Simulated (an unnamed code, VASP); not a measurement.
## ZrS2 in VASP and in the unnamed code

INCAR

```
ALGO = Normal
DIPOL = 0.5 0.5 0.625
EDIFF = 1E-6
ENCUT = 400
GGA = PS
GGA_COMPAT = False
IDIPOL = 3
ISIF = 2
ISMEAR = 0
IVDW = 12
LASPH = True
LCHARG = False
LDIPOL = True
LREAL = False
LWAVE = False
NBANDS = 46
NELM = 120
NELMDL = -8
PREC = Accurate
SIGMA = 0.04
```

The input KPOINTS:

```
k-points
0
Gamma
  6 6 1
```

The input POSCAR:

```
ZrS2
1.0
    6.2444286545      0.0000000000      0.0000000000
   -3.1222143273      5.4078338469      0.0000000000
    0.0000000000      0.0000000000     24.2400000000
S Zr
6 3
Direct
    0.6666670000      0.6666670000      0.5653843841
    0.3354182722      0.9963910628      0.5653640282
    1.0056982957      0.3354635378      0.5653603346
    0.3363279259      0.3307472033      0.6853888590
    1.0000217276      0.6657132753      0.6853868388
    0.6713138910      1.0020813167      0.6853891179
    0.3358976959      0.6661810256      0.6267684012
    0.0025595218     -0.0004797694      0.6248127226
    0.6692144805      0.3328392437      0.6242103909
```

Input for the unnamed code:

```yaml
crystal:
  lattice:
    - [6.2444286545, 0.0, 0.0]
    - [-3.1222143273, 5.4078338469, 0.0]
    - [0.0, 0.0, 24.24]
  atoms:
    - { symbol: S, position: [0.666667, 0.666667, 0.5653843841] }
    - { symbol: S, position: [0.3354182722, 0.9963910628, 0.5653640282] }
    - { symbol: S, position: [1.0056982957, 0.3354635378, 0.5653603346] }
    - { symbol: Zr, position: [0.3358976959, 0.6661810256, 0.6267684012] }
    - { symbol: Zr, position: [0.0025595218, -0.0004797694, 0.6248127226] }
    - { symbol: Zr, position: [0.6692144805, 0.3328392437, 0.6242103909] }
    - { symbol: S, position: [0.3363279259, 0.3307472033, 0.685388859] }
    - { symbol: S, position: [1.0000217276, 0.6657132753, 0.6853868388] }
    - { symbol: S, position: [0.671313891, 1.0020813167, 0.6853891179] }
basis:
  ecutwfc: 420
kpoints:
  mp_grid: { grid: [6, 6, 1] }
hamiltonian:
  xc: pbesol
  dispersion: d3bj
  pseudopotentials: { kind: paw, paw: { folder: soft_1 } }
scf:
  occupations: { method: gaussian, width: 0.04 }
  n_extra_bands: 9
  max_iter: 160
output:
  forces: true
  eigenvalues: true
  write_density: true
  write_potential: true
  elf: true
  volumetric_format: npy
efield:
  axis: 3
  dipole_correction: true
```

Alike in both runs: task single point; functional PBEsol; dispersion D3(BJ); k mesh 6 × 6 × 1; occupations gaussian, width 0.04 eV; no spin polarisation.

|  | VASP | unnamed code |
| --- | --- | --- |
| version | VASP 6.6.1 | unnamed code |
| potentials or method | VASP PAW PBE potentials, release 64 (S, Zr_sv), cutoff 400 eV | scalar-relativistic, plane waves, PAW |
| valence electrons in the cell | 72 | 72 |

```tsv
	VASP	unnamed code	unnamed code less VASP
gap on the k mesh at the Fermi level (eV)	0.96	0.96	+0.002
least direct gap on the mesh (eV)	1.55	1.54	-0.003
rms of the force components (eV/Å)	0.037	0.030	-0.0061
```

VASP's potentials were made for PBE, not for PBEsol, and the unnamed code warns of the same on its side.

Run times:

|  | VASP | unnamed code |
| --- | --- | --- |
| wall time | not given | 18 s |
| run on | 1 core | 4 threads |
| processor | AMD EPYC 9R45 (Zen 5) | Intel Xeon Platinum 8375C (Ice Lake) |
| launch command | `mpirun -np 1 vasp_std > vasp.out` | `dft run input.yaml --threads 4 --pin off --max-ram 11264MiB --backend cpu --events-out ev --progress --plain --runs-dir out` |

Each run was timed once on a shared host, so it is rough. A run may also have computed things that aren't shown. The unnamed code was a development build.
